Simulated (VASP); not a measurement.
A run of VASP 6.6.1 is set up as follows.

Contents of POSCAR:

```
LuSb3
1.0
    4.3580607300     -0.0253061200     -0.0119901300
   -0.0253061200      4.4165034700      0.0269822500
   -0.0119901300      0.0269822500      4.3795129600
Sb Lu
3 1
Direct
    0.0567190000      0.5332890000      0.4521290000
    0.4090270000      0.0055750000      0.4977420000
    0.4575540000      0.4380020000      0.9980070000
    0.0139320000      0.9790660000      0.9824920000
```

INCAR.step1

```
PREC = Accurate
ENCUT = 660
ISMEAR = -1
SIGMA = 0.1
LREAL = False
LASPH = True
NELM = 120
NBANDS = 28
GGA = PE
ALGO = Normal
EDIFF = 1E-5
LWAVE = True
LCHARG = False
GGA_COMPAT = False
```

INCAR.step2

```
PREC = Accurate
ENCUT = 660
EDIFF = 1E-6
ISMEAR = -1
SIGMA = 0.1
LREAL = False
LASPH = True
NELM = 120
ALGO = Normal
ISIF = 2
LWAVE = False
LCHARG = False
METAGGA = R2SCAN
LMIXTAU = True
NBANDS = 28
ISTART = 1
GGA_COMPAT = False
```

The input KPOINTS:

```
Automatic mesh
0
Gamma
  4 4 4
  0.5 0.5 0.5
```

Potentials or basis: VASP PAW PBE potentials, release 64 (Sb, Lu).

Launch:

```sh
$ cat potpaw_PBE.64/Sb/POTCAR potpaw_PBE.64/Lu/POTCAR > POTCAR
$ cp INCAR.step1 INCAR
$ mpirun -np 1 vasp_std > vasp.out
$ cp INCAR.step2 INCAR
$ mpirun -np 1 vasp_std > vasp.out
```

**Question.** Predict the largest force.

**Answer.** 4.995 eV/Å.

**Question.** Predict the pressure.

**Answer.** 37.6 GPa.

**Question.** Estimate the band gap on the k mesh.

**Answer.** Zero (bands 20 and 21 overlap by 1.77 eV).

Stress tensor (GPa, compression positive):
```
31.11  6.33 -2.21
 6.33 40.00  0.12
-2.21  0.12 41.76
```

Caveat: the k points lie up to 0.36 Å⁻¹ apart, too coarse for converged energies and pressures of a metal; the PAW data sets were made with another functional, which shifts forces and pressure a little; spin-orbit coupling is left out, which moves the levels of the heavy elements.

Time and hardware: the r2SCAN single point behind this (4 atoms in its input) took 5.8 min of wall time on one MPI rank of Intel Xeon 8481C. The host was shared with other jobs.
